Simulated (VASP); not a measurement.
Here is a VASP 6.6.1 calculation.

Contents of INCAR:

```
SYSTEM = ZrSe2
PREC = Accurate
ENCUT = 400
EDIFF = 1E-6
ISMEAR = 0
SIGMA = 0.02
LREAL = .False.
LASPH = .True.
NELM = 120
ALGO = Normal
ISIF = 2
LWAVE = .False.
LCHARG = .True.
LDIPOL = .True.
IDIPOL = 3
DIPOL = 0.5 0.5 0.500
GGA = PE
IVDW = 12
LELF = .True.
LVHAR = .True.
LVACPOTAV = .True.
NBANDS = 19
GGA_COMPAT = .False.
NELMDL = -8
```

The input KPOINTS:

```
Automatic mesh
0
Gamma
  12 12 1
  0 0 0
```

The input POSCAR:

```
ZrSe2
1.0
    3.6800000000      0.0000000000      0.0000000000
   -1.8400000000      3.1869734859      0.0000000000
    0.0000000000      0.0000000000     32.3926861779
Se Zr
2 1
Direct
    0.6666666667      0.3333333333      0.4482444898
    0.3333333333      0.6666666667      0.5517555102
    0.0000000000      0.0000000000      0.5000000000
```

Potentials or basis: VASP PAW PBE potentials, release 64 (Se, Zr_sv).

Run with:

```bash
$ cat potpaw_PBE.64/Se/POTCAR potpaw_PBE.64/Zr_sv/POTCAR > POTCAR
$ mpirun -np 1 vasp_std > vasp.out
```

**Question.** What does it give for the dispersion energy per atom?

**Answer.** -0.280 eV.

**Question.** What does it give for the band gap on the k mesh?

**Answer.** Zero (bands 12 and 13 overlap by 0.01 eV).

**Question.** Predict the largest force.

**Answer.** 0.479 eV/Å.

Forces on the atoms (eV/Å):
```
Se   0.000  0.000  0.479
Se   0.000  0.000 -0.479
Zr   0.000  0.000  0.000
```

The PBE+D3(BJ) single point behind this (3 atoms in its input) needed 1.8 min (wall time) on one MPI rank of Intel Xeon 8481C. The host was shared with other jobs.
